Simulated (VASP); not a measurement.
# V: single point with PBE

V:

```xyz
1
Lattice="-1.5120 1.5120 1.5120 1.5120 -1.5120 1.5120 1.5120 1.5120 -1.5120" Properties=species:S:1:pos:R:3 pbc="T T T"
V     0.0000    0.0000    0.0000
```

| Quantity | Value |
| --- | --- |
| Program | VASP 6.6.1 |
| Task | single point |
| Functional | PBE |
| Potentials or basis | VASP PAW PBE potentials, release 64 (V_sv) |
| Cutoff | 500 eV |
| k mesh | 12 × 12 × 12 |
| Occupations | tetrahedron |
| Spin | collinear spin, ferromagnetic start |
| Starting moments | [2.0] μB |
| Dipole correction | no |
| Further INCAR settings | ALGO = Normal; EDIFF = 1e-06; NBANDS = 16 |

The pressure is -4.7 GPa and the net moment is 0.00 μB per cell. The valence electrons inside the program's atomic spheres are V 11.61.

Levels at points of the mesh, in eV from the Fermi level:
Spin up:
| k point | band 2 | band 3 | band 4 | band 5 | band 6 | band 7 | band 8 | band 9 | band 10 | band 11 |
| --- | --- | --- | --- | --- | --- | --- | --- | --- | --- | --- |
| (0.00, 0.00, 0.00) | -37.09 | -37.09 | -37.09 | -6.52 | 0.41 | 0.41 | 0.41 | 2.35 | 2.35 | 20.29 |
| (0.50, 0.00, 0.00) | -37.92 | -37.35 | -37.10 | -3.08 | -1.08 | 1.56 | 2.35 | 2.69 | 3.97 | 9.85 |
| (0.50, 0.50, 0.50) | -37.66 | -37.66 | -37.66 | -2.87 | -2.87 | 3.60 | 3.60 | 3.60 | 9.97 | 9.97 |
Spin down:
```tsv
k point	band 4	band 5	band 6	band 7	band 8	band 9
(0.00, 0.00, 0.00)	-37.09	-6.52	0.41	0.41	0.41	2.35
(0.50, 0.00, 0.00)	-37.10	-3.08	-1.07	1.56	2.35	2.69
(0.50, 0.50, 0.50)	-37.66	-2.87	-2.87	3.60	3.60	3.60
```

Wall time 35 s on 1 thread of Intel(R) Xeon(R) Processor (Emerald Rapids) (shared host), peak memory 0.15 GiB.

Caveat: the cell stands under tension; the moments typed at the start vanished in this run; tetrahedron occupations give inexact forces and stress in metals.
